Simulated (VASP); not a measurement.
A run of VASP 6.6.1 is set up as follows.

Contents of POSCAR:

```
MoS2
1.0
    3.1730194941      0.0000000000      0.0000000000
   -1.5865097470      2.7479154886      0.0000000000
    0.0000000000      0.0000000000     12.4359056939
Mo S
2 4
Direct
    0.3333333333      0.6666666667      0.2500000000
    0.6666666667      0.3333333333      0.7500000000
    0.3333333333      0.6666666667      0.6249005388
    0.6666666667      0.3333333333      0.1249005388
    0.3333333333      0.6666666667      0.8750994612
    0.6666666667      0.3333333333      0.3750994612
```

The input INCAR.step1:

```
ALGO = Normal
EDIFF = 1E-5
ENCUT = 520
GGA = PE
ISIF = 2
ISMEAR = 0
KPAR = 4
LASPH = True
LCHARG = False
LREAL = False
LWAVE = True
NBANDS = 35
NELM = 80
PREC = Accurate
SIGMA = 0.01
```

INCAR.step2

```
ALGO = Normal
EDIFF = 1E-6
ENCUT = 520
GGA = PE
HFSCREEN = 0.2079
ISIF = 2
ISMEAR = 0
ISTART = 1
KPAR = 4
LASPH = True
LCHARG = False
LHFCALC = True
LREAL = False
LWAVE = False
NBANDS = 35
NELM = 80
PREC = Accurate
PRECFOCK = Fast
SIGMA = 0.01
```

The input KPOINTS:

```
k-points
0
Gamma
  6 6 2
```

Potentials or basis: VASP PAW PBE potentials, release 64 (Mo_sv, S).

Launch:

```bash
$ cat potpaw_PBE.64/Mo_sv/POTCAR potpaw_PBE.64/S/POTCAR > POTCAR
$ cp INCAR.step1 INCAR
$ mpirun -np 4 vasp_std > vasp.out
$ cp INCAR.step2 INCAR
$ mpirun -np 4 vasp_std > vasp.out
```

(1) Predict the largest force.

(2) Predict the band gap on the k mesh.

(3) Estimate the pressure.

## Answers

(1) 0.434 eV/Å.

(2) 1.50 eV (least direct gap 2.09 eV).

(3) -2.6 GPa.

Caveat: the PAW data sets were made with another functional, which shifts forces and pressure a little; this functional lacks dispersion, which binds layers or chains, so the pressure and a relaxed spacing across them are unreliable.

Run time: the HSE06 single point behind this (6 atoms in its input) needed 23 min (wall time) on 4 MPI ranks of Intel Xeon Platinum 8259CL (Skylake/Cascade Lake). The host was shared with other jobs, which can slow a run.
